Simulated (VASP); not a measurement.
# AlCo (Pm-3m) in VASP: a series of runs

Runs on AlCo. Level: PBE. Tasks: single point.

Everything below comes from runs of VASP 6.6.1. Logs are shortened: lines on timing, memory, paths and dates and some standing lists are left out, and cuts for length are marked.

## (1) The cell of the first run

It takes space group Pm-3m (No. 221, cubic). Conventional cell: a = 2.742 Å, b = 2.742 Å, c = 2.742 Å, α = 90.00°, β = 90.00°, γ = 90.00°. Al (site symmetry m-3m) has 8 Co at 2.37 Å and 6 Al at 2.74 Å within 3.1 Å. Within 3.1 Å of Co (site symmetry m-3m) lie 8 Al at 2.37 Å and 6 Co at 2.74 Å.

## (2) Single point, PBE, collinear spin, ferromagnetic start

The input, INCAR:

```
SYSTEM = AlCo
PREC = Accurate ; ENCUT = 600
EDIFF = 1E-6 ; ISMEAR = -1
SIGMA = 0.1 ; LREAL = .False.
LASPH = .True. ; NELM = 200
ALGO = Normal ; ISIF = 2
LWAVE = .False. ; LCHARG = .False.
ISPIN = 2 ; MAGMOM = 0 3.2
LORBIT = 11 ; LMAXMIX = 4
GGA = PE ; NBANDS = 17
GGA_COMPAT = .False.
```

The input, KPOINTS:

```
regular mesh
0
Gamma
  10 10 10
  0 0 0
```

The input, POSCAR:

```
AlCo
1.0
    2.7421198544      0.0000000000      0.0000000000
    0.0000000000      2.7421198544      0.0000000000
    0.0000000000      0.0000000000      2.7421198544
Al Co
1 1
Direct
    0.0000000000      0.0000000000      0.0000000000
    0.5000000000      0.5000000000      0.5000000000
```

Potentials or basis: VASP PAW PBE potentials, release 64 (Al, Co).

Launch:

```sh
> cat potpaw_PBE.64/Al/POTCAR potpaw_PBE.64/Co/POTCAR > POTCAR
> mpirun -np 1 vasp_std > vasp.out
```

OUTCAR:

```text
SYSTEM = AlCo
   PREC = Accurate
   ENCUT = 600
   EDIFF = 1E-6
   ISMEAR = -1
   LREAL = .False.
   LASPH = .True.
   NELM = 200
   ISIF = 2
   ISPIN = 2
   LORBIT = 11
   GGA = PE

 ion  position               nearest neighbor table
   1  0.000  0.000  0.000-   2 2.37   2 2.37   2 2.37   2 2.37   2 2.37   2 2.37   2 2.37   2 2.37

   2  0.500  0.500  0.500-   1 2.37   1 2.37   1 2.37   1 2.37   1 2.37   1 2.37   1 2.37   1 2.37

  LATTYP: Found a simple cubic cell.
 ALAT       =     2.7421198544

  Lattice vectors:

 A1 = (   2.7421198544,   0.0000000000,   0.0000000000)
 A2 = (   0.0000000000,   2.7421198544,   0.0000000000)
 A3 = (   0.0000000000,   0.0000000000,   2.7421198544)

Analysis of symmetry for initial positions (statically):
=====================================================================
 Subroutine PRICEL returns:
 Original cell was already a primitive cell.

 Routine SETGRP: Setting up the symmetry group for a
 simple cubic supercell.

 Subroutine GETGRP returns: Found 48 space group operations
 (whereof 48 operations were pure point group operations)
 out of a pool of 48 trial point group operations.

The static configuration has the point symmetry O_h .

Analysis of symmetry for dynamics (positions and initial velocities):
=====================================================================
 Subroutine PRICEL returns:
 Original cell was already a primitive cell.

 Routine SETGRP: Setting up the symmetry group for a
 simple cubic supercell.

 Subroutine GETGRP returns: Found 48 space group operations
 (whereof 48 operations were pure point group operations)
 out of a pool of 48 trial point group operations.

The dynamic configuration has the point symmetry O_h .

Analysis of structural, dynamic, and magnetic symmetry:
=====================================================================
 Subroutine PRICEL returns:
 Original cell was already a primitive cell.

 Routine SETGRP: Setting up the symmetry group for a
 simple cubic supercell.

 Subroutine GETGRP returns: Found 48 space group operations
 (whereof 48 operations were pure point group operations)
 out of a pool of 48 trial point group operations.

The overall configuration has the point symmetry O_h .

 Subroutine INISYM returns: Found 48 space group operations
 (whereof 48 operations are pure point group operations),
 and found     1 'primitive' translations

----------------------------------------------------------------------------------------

[... 111 lines left out ...]
     AMIX     =   0.40;   BMIX     =  1.00
     AMIX_MAG =   1.60;   BMIX_MAG =  1.00
  volume/ion in A,a.u.               =      10.31        69.57
  Fermi-wavevector in a.u.,A,eV,Ry     =   1.366833  2.582940 25.418848  1.868233
  Thomas-Fermi vector in A             =   2.492939
   LORBIT       =     11    0 simple, 1 ext, 2 COOP (PROOUT), +10 PAW based schemes
   GGA     = PE    functional components
   LHFCALC =     F    Hartree Fock is set to
   AEXX    =    0.0000 exact exchange contribution
   IVDW    =     0    specifies the selected vdW correction
   LEPSILON=     F    determine dielectric tensor
   LRPA    =     F    only Hartree local field effects (RPA)
 spin polarized calculation
  energy-cutoff  :      600.00
  volume of cell :       20.62
 maximum number of plane-waves:       711
 NGX is ok and might be reduce to    24

 number of electron      12.0000002 magnetization      -0.0056938

 number of electron      12.0000002 magnetization       0.0004816

 Free energy of the ion-electron system (eV)
  ---------------------------------------------------
  ext. energy  EPLUGINS =         0.00000000
  ---------------------------------------------------
  free energy    TOTEN  =       -11.80629357 eV

  energy without entropy =      -11.78353798  energy(sigma->0) =      -11.79491577

 E-fermi :  12.1828     XC(G=0): -12.8407

 val. band max:       12.1643099342   @ k =   0.5000   0.4000   0.1000
 cond. band min:      12.3141213199   @ k =   0.5000   0.3000   0.0000
 fundamental gap:      0.1498113857
 Fermi energy:        12.1828107296

 spin component 1

 k-point     1 :       0.0000    0.0000    0.0000
  band No.  band energies     occupation
      1       0.3305      1.00000
      2       8.6866      1.00000
      3       8.6866      1.00000
      4      11.2193      0.99993
      5      11.2193      0.99993
      6      11.2193      0.99993
[... 459 lines left out ...]
      6      11.0877      0.99998
[... 9 lines left out ...]
     16      35.1345      0.00000
     17      36.0080      0.00000

 [... further k-points ...]

 spin component 2

 k-point     1 :       0.0000    0.0000    0.0000
  band No.  band energies     occupation
      1       0.3303      1.00000
      2       8.6873      1.00000
      3       8.6873      1.00000
      4      11.2198      0.99993
      5      11.2198      0.99993
      6      11.2198      0.99993
[... 459 lines left out ...]
      6      11.0881      0.99998
[... 9 lines left out ...]
     16      35.1344      0.00000
     17      36.0079      0.00000

 [... further k-points ...]
[... 5 lines left out ...]
  --------------------------------------------------------------------------------------
  -------------------------------------------------------------------------------------
  Total        3.4897999      3.4897999      3.4897999     -0.0000000     -0.0000000     -0.0000000
  in kB      271.1763493    271.1763493    271.1763493     -0.0000000     -0.0000000     -0.0000000
  external PRESSURE =     271.1763493 kB  Pullay stress =       0.0000000 kB

 VOLUME and BASIS-vectors are now :
 -----------------------------------------------------------------------------
  energy-cutoff  :      600.00
  volume of cell :       20.62
      direct lattice vectors                 reciprocal lattice vectors
     2.742119854  0.000000000  0.000000000     0.364681361  0.000000000  0.000000000
     0.000000000  2.742119854  0.000000000     0.000000000  0.364681361  0.000000000
     0.000000000  0.000000000  2.742119854     0.000000000  0.000000000  0.364681361

 POSITION                                       TOTAL-FORCE (eV/Angst)
 -----------------------------------------------------------------------------------
      0.00000      0.00000      0.00000         0.000000      0.000000      0.000000
      1.37106      1.37106      1.37106         0.000000      0.000000      0.000000
 -----------------------------------------------------------------------------------
    total drift:                                0.000000     -0.000000     -0.000000

  FREE ENERGIE OF THE ION-ELECTRON SYSTEM (eV)
  ---------------------------------------------------
  free  energy   TOTEN  =       -11.8062935652 eV

  energy  without entropy=      -11.7835379809  energy(sigma->0) =      -11.79491577

 total charge

# of ion       s       p       d       tot
------------------------------------------
    1        0.412   0.485   0.000   0.897
    2        0.483   0.612   7.599   8.694
--------------------------------------------------
tot          0.894   1.097   7.599   9.591

 magnetization (x)

# of ion       s       p       d       tot
------------------------------------------
    1       -0.000  -0.000   0.000  -0.000
    2       -0.000  -0.000   0.000   0.000
--------------------------------------------------
tot         -0.000  -0.000   0.000   0.000
```

OSZICAR:

```text
N       E                     dE             d eps       ncg     rms          rms(c)
DAV:   1     0.449026671763E+02    0.44903E+02   -0.52938E+03  3888   0.841E+02
DAV:   2    -0.100789415283E+02   -0.54982E+02   -0.48952E+02  4394   0.170E+02
DAV:   3    -0.124606727910E+02   -0.23817E+01   -0.23456E+01  4541   0.367E+01
DAV:   4    -0.124940438644E+02   -0.33371E-01   -0.33341E-01  4631   0.384E+00
DAV:   5    -0.124949777283E+02   -0.93386E-03   -0.93378E-03  4657   0.687E-01    0.163E+01
DAV:   6    -0.148671761794E+02   -0.23722E+01   -0.35552E+01  4340   0.706E+01    0.146E+01
DAV:   7    -0.118163037227E+02    0.30509E+01   -0.19838E+01  4441   0.450E+01    0.317E+00
DAV:   8    -0.118174456141E+02   -0.11419E-02   -0.25015E-01  4647   0.355E+00    0.141E+00
DAV:   9    -0.118082168336E+02    0.92288E-02   -0.31074E-02  5296   0.128E+00    0.950E-01
DAV:  10    -0.118063272864E+02    0.18895E-02   -0.24866E-03  4933   0.349E-01    0.215E-01
DAV:  11    -0.118062943762E+02    0.32910E-04   -0.14693E-04  4483   0.845E-02    0.117E-01
DAV:  12    -0.118062932830E+02    0.10932E-05   -0.59891E-05  4935   0.663E-02    0.568E-02
DAV:  13    -0.118062920160E+02    0.12670E-05   -0.17617E-05  5097   0.282E-02    0.132E-02
DAV:  14    -0.118062932326E+02   -0.12166E-05   -0.84400E-07  2614   0.715E-03    0.501E-03
DAV:  15    -0.118062935652E+02   -0.33259E-06   -0.12045E-06  2122   0.712E-03
   1 F= -.11806294E+02 E0= -.11794916E+02  d E =-.227556E-01  mag=     0.0001
```

stdout:

```text
POSCAR found type information on POSCAR AlCo
 POSCAR found :  2 types and       2 ions
 scaLAPACK will be used
 LDA part: xc-table for (Slater+PW92), standard interpolation
 POSCAR, INCAR and KPOINTS ok, starting setup
 FFT: planning ... GRIDC
 FFT: planning ... GRID_SOFT
 FFT: planning ... GRID
 WAVECAR not read
 entering main loop
```

Wall time 41 s (1 thread of Intel Xeon (Emerald Rapids), shared host); peak memory 0.17 GiB.

Results:

| Property | Result |
| --- | --- |
| Free energy | -11.8063 eV |
| Pressure | 27.1 GPa |
| Band gap on the k mesh | zero (filled and empty bands overlap) |
| Net moment | 0.00 μB per cell |
| Valence electrons inside the program's atomic spheres | Al 0.90; Co 8.69 |

Levels at points of the mesh, in eV from the Fermi level:
Spin up:
```
           k point  band 2  band 3  band 4  band 5  band 6  band 7  band 8  band 9  band 10  band 11
(0.00, 0.00, 0.00)   -3.50   -3.50   -0.96   -0.96   -0.96    6.61    6.61    6.61     9.25     9.25
(0.50, 0.00, 0.00)   -7.16   -2.79   -1.98   -1.98   -0.83    0.28    8.56   11.31    11.31    12.99
(0.50, 0.50, 0.00)   -3.52   -2.89   -2.89   -1.76   -1.76   -0.24    2.83    4.20    14.18    16.92
(0.50, 0.50, 0.50)   -4.49   -4.49   -0.20   -0.20    2.42    2.42    2.42    5.27     6.01     6.01
```
Spin down:
```csv
k point,band 4,band 5,band 6,band 7,band 8,band 9
"(0.00, 0.00, 0.00)",-0.96,-0.96,-0.96,6.61,6.61,6.61
"(0.50, 0.00, 0.00)",-1.98,-1.98,-0.83,0.28,8.56,11.31
"(0.50, 0.50, 0.00)",-2.89,-1.76,-1.76,-0.24,2.83,4.20
"(0.50, 0.50, 0.50)",-0.20,-0.20,2.42,2.42,2.42,5.27
```

Caveat: the cell stands under pressure; the moments typed at the start vanished in this run.

## (3) Single point, PBE, collinear spin, ferromagnetic start

This run uses another cell than the first one, of 9.86 Å³/atom.

The input, INCAR:

```
ALGO = Normal ; EDIFF = 1E-6
ENCUT = 600 ; GGA = PE
GGA_COMPAT = F ; ISIF = 2
ISMEAR = -1 ; ISPIN = 2
LASPH = T ; LCHARG = T
LELF = T ; LMAXMIX = 4
LORBIT = 11 ; LREAL = F
LVHAR = T ; LWAVE = F
MAGMOM = 0 3.2 ; NBANDS = 17
NELM = 200 ; PREC = Accurate
SIGMA = 0.1
```

The input, KPOINTS:

```
k-points
0
Gamma
  10 10 10
```

The input, POSCAR:

```
AlCo
1.0
    2.7017887039      0.0000000000      0.0000000000
    0.0000000000      2.7017887039      0.0000000000
    0.0000000000      0.0000000000      2.7017887039
Al Co
1 1
Direct
    0.0000000000      0.0000000000      0.0000000000
    0.5000000000      0.5000000000      0.5000000000
```

Potentials or basis: VASP PAW PBE potentials, release 64 (Al, Co).

Launch:

```sh
> cat potpaw_PBE.64/Al/POTCAR potpaw_PBE.64/Co/POTCAR > POTCAR
> mpirun -np 1 vasp_std > vasp.out
```

Run time: 33 s. Hardware: 1 thread of Intel Xeon 8481C, shared host; peak memory 0.17 GiB.

It converged, with:

| Item | Value |
| --- | --- |
| Free energy | -11.6168 eV |
| Pressure | 41.0 GPa |
| Band gap on the k mesh | zero (filled and empty bands overlap) |
| Net moment | 0.00 μB per cell |
| Valence electrons inside the program's atomic spheres | Al 0.93; Co 8.80 |

Levels at points of the mesh, in eV from the Fermi level:
Spin up:
| k point | band 4 | band 5 | band 6 | band 7 | band 8 | band 9 |
| --- | --- | --- | --- | --- | --- | --- |
| (0.00, 0.00, 0.00) | -1.04 | -1.04 | -1.04 | 6.86 | 6.86 | 6.86 |
| (0.50, 0.00, 0.00) | -2.11 | -2.11 | -0.89 | 0.30 | 8.59 | 11.57 |
| (0.50, 0.50, 0.00) | -2.99 | -1.89 | -1.89 | -0.27 | 2.98 | 4.49 |
| (0.50, 0.50, 0.50) | -0.22 | -0.22 | 2.42 | 2.42 | 2.42 | 5.73 |
Spin down:
```
           k point  band 4  band 5  band 6  band 7  band 8  band 9
(0.00, 0.00, 0.00)   -1.04   -1.04   -1.04    6.86    6.86    6.86
(0.50, 0.00, 0.00)   -2.11   -2.11   -0.89    0.30    8.59   11.57
(0.50, 0.50, 0.00)   -2.99   -1.89   -1.89   -0.27    2.98    4.49
(0.50, 0.50, 0.50)   -0.22   -0.22    2.42    2.42    2.42    5.73
```

Caveat: the cell stands under pressure; the moments typed at the start vanished in this run.

## (4) Single point, PBE, collinear spin, ferromagnetic start

This run uses another cell than the first one, of 11.21 Å³/atom.

The input, INCAR:

```
SYSTEM = AlCo
PREC = Accurate
ENCUT = 600
EDIFF = 1E-6
ISMEAR = -1
SIGMA = 0.1
LREAL = .FALSE.
LASPH = .TRUE.
NELM = 200
ALGO = Normal
ISIF = 2
LWAVE = .FALSE.
LCHARG = .FALSE.
ISPIN = 2
MAGMOM = 0 3.2
LORBIT = 11
LMAXMIX = 4
GGA = PE
NBANDS = 17
GGA_COMPAT = .FALSE.
```

The input, KPOINTS:

```
regular mesh
0
G
  10 10 10
  0 0 0
```

The input, POSCAR:

```
AlCo
1.0
    2.8194030000      0.0000000000      0.0000000000
    0.0000000000      2.8194030000      0.0000000000
    0.0000000000      0.0000000000      2.8194030000
Al Co
1 1
Direct
    0.0000000000      0.0000000000      0.0000000000
    0.5000000000      0.5000000000      0.5000000000
```

Launch:

```sh
> cat potpaw_PBE.64/Al/POTCAR potpaw_PBE.64/Co/POTCAR > POTCAR
> mpirun -np 1 vasp_std > vasp.out
```

It took 63 s on 1 thread of Intel Xeon 8481C, shared host; peak memory 0.17 GiB.

It converged, with:

```
Free energy                                           : -11.9877 eV
Pressure                                              : 6.7 GPa
Band gap on the k mesh                                : zero (filled and empty bands overlap)
Net moment                                            : 0.00 μB per cell
Valence electrons inside the program's atomic spheres : Al 0.84; Co 8.51
```

Levels at points of the mesh, in eV from the Fermi level:
Spin up:
```tsv
k point	band 2	band 3	band 4	band 5	band 6	band 7	band 8	band 9	band 10	band 11
(0.00, 0.00, 0.00)	-3.06	-3.06	-0.84	-0.84	-0.84	6.18	6.18	6.18	8.91	8.91
(0.50, 0.00, 0.00)	-6.74	-2.45	-1.75	-1.75	-0.72	0.24	8.49	10.84	10.84	12.04
(0.50, 0.50, 0.00)	-3.14	-2.70	-2.70	-1.54	-1.54	-0.21	2.57	3.69	13.17	16.17
(0.50, 0.50, 0.50)	-4.05	-4.05	-0.17	-0.17	2.43	2.43	2.43	4.46	5.54	5.54
```
Spin down:
| k point | band 4 | band 5 | band 6 | band 7 | band 8 | band 9 |
| --- | --- | --- | --- | --- | --- | --- |
| (0.00, 0.00, 0.00) | -0.84 | -0.84 | -0.84 | 6.18 | 6.18 | 6.18 |
| (0.50, 0.00, 0.00) | -1.75 | -1.75 | -0.72 | 0.24 | 8.49 | 10.84 |
| (0.50, 0.50, 0.00) | -2.70 | -1.54 | -1.54 | -0.20 | 2.57 | 3.69 |
| (0.50, 0.50, 0.50) | -0.17 | -0.17 | 2.43 | 2.43 | 2.43 | 4.46 |

Caveat: the cell stands under pressure; the moments typed at the start vanished in this run.

## (5) Single point, PBE, collinear spin, ferromagnetic start

This run uses another cell than the first one, of 10.76 Å³/atom.

The input, INCAR:

```
PREC     = Accurate       # precision mode
ENCUT    = 600            # plane-wave cutoff, eV
EDIFF    = 1E-6           # SCF threshold, eV
ISMEAR   = -1             # smearing method
SIGMA    = 0.1            # smearing width, eV
LREAL    = F              # projectors in reciprocal space
LASPH    = T              # aspherical terms in the spheres
NELM     = 200            # most SCF steps
ALGO     = Normal         # electronic algorithm
ISIF     = 2              # what is computed and relaxed
LWAVE    = F              # write WAVECAR
LCHARG   = F              # write CHGCAR
ISPIN    = 2              # spin polarisation
MAGMOM   = 0 3.2          # initial moments
LORBIT   = 11             # projections on sites
LMAXMIX  = 4              # l up to which the mixer works
GGA      = PE             # functional
NBANDS   = 17             # bands
GGA_COMPAT= F
```

The input, KPOINTS:

```
regular mesh
0
Gamma
  10 10 10
```

The input, POSCAR:

```
AlCo
1.0
    2.7812982884      0.0000000000      0.0000000000
    0.0000000000      2.7812982884      0.0000000000
    0.0000000000      0.0000000000      2.7812982884
Al Co
1 1
Direct
    0.0000000000      0.0000000000      0.0000000000
    0.5000000000      0.5000000000      0.5000000000
```

Launch:

```sh
> cat potpaw_PBE.64/Al/POTCAR potpaw_PBE.64/Co/POTCAR > POTCAR
> mpirun -np 1 vasp_std > vasp.out
```

It took 23 s on 1 thread of Intel Xeon 8481C, shared host; peak memory 0.18 GiB.

Results (log left out):

* Free energy: -11.9255 eV
* Pressure: 15.9 GPa
* Band gap on the k mesh: zero (filled and empty bands overlap)
* Net moment: 0.00 μB per cell
* Valence electrons inside the program's atomic spheres: Al 0.87; Co 8.60

Levels at points of the mesh, in eV from the Fermi level:
Spin up:
```tsv
k point	band 2	band 3	band 4	band 5	band 6	band 7	band 8	band 9	band 10	band 11
(0.00, 0.00, 0.00)	-3.27	-3.27	-0.90	-0.90	-0.90	6.39	6.39	6.39	9.08	9.08
(0.50, 0.00, 0.00)	-6.97	-2.61	-1.86	-1.86	-0.77	0.26	8.53	11.07	11.07	12.50
(0.50, 0.50, 0.00)	-3.32	-2.79	-2.79	-1.64	-1.64	-0.22	2.69	3.93	13.66	16.53
(0.50, 0.50, 0.50)	-4.26	-4.26	-0.18	-0.18	2.43	2.43	2.43	4.85	5.77	5.77
```
Spin down:
| k point | band 2 | band 3 | band 4 | band 5 | band 6 | band 7 | band 8 | band 9 | band 10 | band 11 |
| --- | --- | --- | --- | --- | --- | --- | --- | --- | --- | --- |
| (0.00, 0.00, 0.00) | -3.27 | -3.27 | -0.90 | -0.90 | -0.90 | 6.39 | 6.39 | 6.39 | 9.08 | 9.08 |
| (0.50, 0.00, 0.00) | -6.97 | -2.61 | -1.86 | -1.86 | -0.77 | 0.26 | 8.53 | 11.07 | 11.07 | 12.49 |
| (0.50, 0.50, 0.00) | -3.32 | -2.79 | -2.79 | -1.64 | -1.64 | -0.22 | 2.69 | 3.93 | 13.66 | 16.53 |
| (0.50, 0.50, 0.50) | -4.26 | -4.26 | -0.18 | -0.18 | 2.43 | 2.43 | 2.43 | 4.85 | 5.77 | 5.77 |

Caveat: the cell stands under pressure; the moments typed at the start vanished in this run.

The gap in the log of VASP goes by the Fermi energy; the results here count the filled bands.